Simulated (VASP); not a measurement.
BaZnSbF, 8 atoms in the cell. It takes space group P4/nmm (No. 129, tetragonal). Conventional cell: a = 4.438 Å, b = 4.438 Å, c = 9.779 Å, α = 90.00°, β = 90.00°, γ = 90.00°. Ba (site symmetry 4mm) has 4 F at 2.66 Å and 4 Sb at 3.62 Å within 3.7 Å. Within 3.6 Å of Zn (site symmetry -4m2) lie 4 Sb at 2.75 Å and 4 Zn at 3.14 Å. Within 3.7 Å of Sb (site symmetry 4mm) lie 4 Zn at 2.75 Å and 4 Ba at 3.62 Å. F (site symmetry -4m2) has 4 Ba at 2.66 Å and 4 F at 3.14 Å within 3.5 Å. 

| Item | Value |
| --- | --- |
| Program | VASP 6.6.1 |
| Task | electric field gradients |
| Functional | PBE |
| Potentials or basis | VASP PAW PBE potentials, release 64 (Ba_sv, Zn, Sb, F) |
| Cutoff | 520 eV |
| k mesh | 8 × 8 × 4 |
| Occupations | fermi-dirac, width 0.05 eV |
| Spin | no spin polarisation |
| Dipole correction | no |
| Further INCAR settings | ALGO = Normal; EDIFF = 1e-08; NBANDS = 44 |

Potentials or basis: VASP PAW PBE potentials, release 64 (Ba_sv, Zn, Sb, F).

The run is started by

```sh
$ cat potpaw_PBE.64/Ba_sv/POTCAR potpaw_PBE.64/Zn/POTCAR potpaw_PBE.64/Sb/POTCAR potpaw_PBE.64/F/POTCAR > POTCAR
$ mpirun -np 1 vasp_std > vasp.out
```

Hardware: 1 thread of Intel(R) Xeon(R) Processor (Emerald Rapids), on a shared host.

Problem. Estimate the wall time of this run.

Solution. Run time: 15 min on 1 thread of Intel(R) Xeon(R) Processor (Emerald Rapids), with other jobs on the host, peak memory 0.56 GiB. Counts: scf iterations 20, k points 45.
